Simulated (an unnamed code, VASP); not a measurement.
**One calculation of Hf, two programs**

File INCAR:

```
SYSTEM = Hf
PREC = Accurate
ENCUT = 600
EDIFF = 1E-6
ISMEAR = 0
SIGMA = 0.1
LREAL = .FALSE.
LASPH = .TRUE.
NELM = 100
ALGO = Fast
ISIF = 3
LWAVE = .FALSE.
LCHARG = .FALSE.
GGA = PS
IBRION = 2
NSW = 100
EDIFFG = -0.01
```

File KPOINTS:

```
Automatic mesh
0
G
  8 8 8
  0 0 0
```

Contents of POSCAR:

```
Hf
1.0
    5.5505603071      0.0000000000      0.0000000000
    0.0000000000      5.5505603071      0.0000000000
    0.0000000000      0.0000000000      5.5505603071
Hf
8
Direct
    0.5000000000      0.5000000000      0.5000000000
    0.0000000000      0.0000000000      0.0000000000
    0.2500000000      0.0000000000      0.5000000000
    0.5000000000      0.2500000000      0.0000000000
    0.5000000000      0.7500000000      0.0000000000
    0.7500000000      0.0000000000      0.5000000000
    0.0000000000      0.5000000000      0.7500000000
    0.0000000000      0.5000000000      0.2500000000
```

Input for the unnamed code:

```yaml
crystal:
  lattice:
    - [5.5505603071, 0.0, 0.0]
    - [0.0, 5.5505603071, 0.0]
    - [0.0, 0.0, 5.5505603071]
  atoms:
    - { symbol: Hf, position: [0.5, 0.5, 0.5] }
    - { symbol: Hf, position: [0.0, 0.0, 0.0] }
    - { symbol: Hf, position: [0.25, 0.0, 0.5] }
    - { symbol: Hf, position: [0.5, 0.25, 0.0] }
    - { symbol: Hf, position: [0.5, 0.75, 0.0] }
    - { symbol: Hf, position: [0.75, 0.0, 0.5] }
    - { symbol: Hf, position: [0.0, 0.5, 0.75] }
    - { symbol: Hf, position: [0.0, 0.5, 0.25] }
basis:
  ecutwfc: 420
kpoints:
  mp_grid: { grid: [8, 8, 8] }
hamiltonian:
  xc: pbesol
scf:
  occupations: { method: gaussian, width: 0.1 }
output:
  forces: true
  stress: true
  eigenvalues: true
relax:
  adjacent_minimum: "off"
  f_tol: 0.01
  max_steps: 80
  cell: { stress_tol: 0.05 }
```

Alike in both runs: task relaxation of cell and atoms; functional PBEsol; k mesh 8 × 8 × 8; occupations gaussian, width 0.1 eV; no spin polarisation.

|  | VASP | unnamed code |
| --- | --- | --- |
| version | VASP 6.6.1 | unnamed code |
| potentials or method | VASP PAW PBE potentials, release 64 (Hf_pv) | scalar-relativistic, plane waves, PAW |
| plane-wave cutoff (eV) | 600 | 420 |
| valence electrons in the cell | 80 | 208 |

```tsv
	VASP	unnamed code	unnamed code less VASP
gap on the k mesh at the Fermi level, each at its own relaxed structure (eV)	none	none	-
relaxed volume (Å³/atom)	21.35	21.42	+0.066
relaxed length of the cell vector where the two differ most in proportion (Å)	5.548	5.554	+0.0057
```

VASP's potentials were made for PBE, not for PBEsol. A gap of «none» marks a metal or a gap that the smearing closes. VASP's potentials hold 80 valence electrons a cell and the unnamed code's 208, so a difference there can come from the potentials and not from the codes.

Neither program's run includes spin-orbit coupling.
